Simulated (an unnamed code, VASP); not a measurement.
## BaTiO3: VASP beside the unnamed code

```
Ba Ti O
1.0
     4.04988    0.00000    0.00000
     0.00000    2.88142    2.77154
     0.00000   -2.88142    2.77154
Ba Ti O
1 1 3
Direct
  0.00000 0.00441 0.00441
  0.50000 0.51358 0.51358
  0.00000 0.49471 0.49471
  0.50000 0.49543 0.98809
  0.50000 0.98809 0.49543
```

Alike in both runs: task single point; functional r2SCAN; k mesh 6 × 6 × 6; occupations gaussian, width 0.05 eV; no spin polarisation; Hubbard terms Ti d U = 4.0 eV.

|  | VASP | unnamed code |
| --- | --- | --- |
| version | VASP 6.6.1 | unnamed code |
| potentials or method | VASP PAW PBE potentials, release 64 (Ba_sv, Ti_sv, O) | scalar-relativistic, plane waves, PAW |
| plane-wave cutoff (eV) | 520 | 500 |
| valence electrons in the cell | 40 | 40 |

VASP gave:

| Property | Result |
| --- | --- |
| gap on the k mesh at the Fermi level (eV) | 2.75 |
| least direct gap on the mesh (eV) | 2.98 |
| pressure (GPa) | 3.9 |
| traceless stress, the component that is largest in VASP (GPa) | 6.72 |
| rms of the force components (eV/Å) | 0.238 |

Task: Which values does the unnamed code return?

Result: gap on the k mesh at the Fermi level (eV): 2.77; least direct gap on the mesh (eV): 2.98; pressure (GPa): 0.1; traceless stress, the component that is largest in VASP (GPa): 6.47; rms of the force components (eV/Å): 0.047.

VASP's potentials were made for PBE, not for r2SCAN. The programs project onto different local orbitals, so the same U acts differently, and such runs can settle in different states. Atom by atom the forces differ by 0.197 eV/Å (rms over components).

Neither program's run includes spin-orbit coupling.

Cost of the runs:

- unnamed code: 61 s of wall time on 1 thread of an Intel Xeon at 2.5 GHz (Skylake/Cascade Lake), started by `dft run input.yaml --threads 1 --pin off --max-ram 2560MiB --backend cpu --events-out ev --progress --plain --runs-dir out`.

Each time is that of a single run on a shared host, so it is rough. A run may also have computed things that aren't shown. The unnamed code was a development build.
